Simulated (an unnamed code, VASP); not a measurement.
## Mg3Br in VASP and in the unnamed code

```
CELL_PARAMETERS angstrom
7.46274 0.00000 0.00000
-3.73137 6.46292 0.00000
0.00000 0.00000 4.76131
ATOMIC_POSITIONS crystal
Mg 0.85398 0.70796 0.25000
Mg 0.14602 0.85398 0.75000
Mg 0.29204 0.14602 0.25000
Mg 0.14602 0.29204 0.75000
Mg 0.85398 0.14602 0.25000
Mg 0.70796 0.85398 0.75000
Br 0.33333 0.66667 0.25000
Br 0.66667 0.33333 0.75000
```

Alike in both runs: task relaxation of cell and atoms; functional PBE; k mesh 6 × 6 × 8; occupations gaussian, width 0.1 eV; no spin polarisation.

|  | VASP | unnamed code |
| --- | --- | --- |
| version | VASP 6.6.1 | unnamed code |
| potentials or method | VASP PAW PBE potentials, release 64 (Mg, Br) | scalar-relativistic, plane waves, PAW |
| plane-wave cutoff (eV) | 600 | 420 |
| valence electrons in the cell | 26 | 74 |

```csv
,VASP,unnamed code,unnamed code less VASP
"gap on the k mesh at the Fermi level, each at its own relaxed structure (eV)",none,none,-
relaxed volume (Å³/atom),28.65,28.71,+0.054
relaxed length of the cell vector where the two differ most in proportion (Å),4.758,4.761,+0.0035
```

A gap of «none» marks a metal or a gap that the smearing closes. VASP's potentials hold 26 valence electrons a cell and the unnamed code's 74, so a difference there can come from the potentials and not from the codes.

Run times:

|  | VASP | unnamed code |
| --- | --- | --- |
| wall time | not given | 23 s |
| run on | 1 core | 1 thread |
| processor | Intel Xeon 6975P-C (Granite Rapids) | Intel Xeon Platinum 8581C (Emerald Rapids) |
| launch command | `mpirun -np 1 vasp_std > vasp.out` | `dft run input.yaml --threads 1 --pin off --max-ram 2560MiB --backend cpu --events-out ev --progress --plain --runs-dir out` |

Each time is that of a single run on a host shared with other jobs, which can slow it. The unnamed code's time covers its whole relaxation, of 2 steps. The unnamed code was a development build. These times show the scale of the cost.
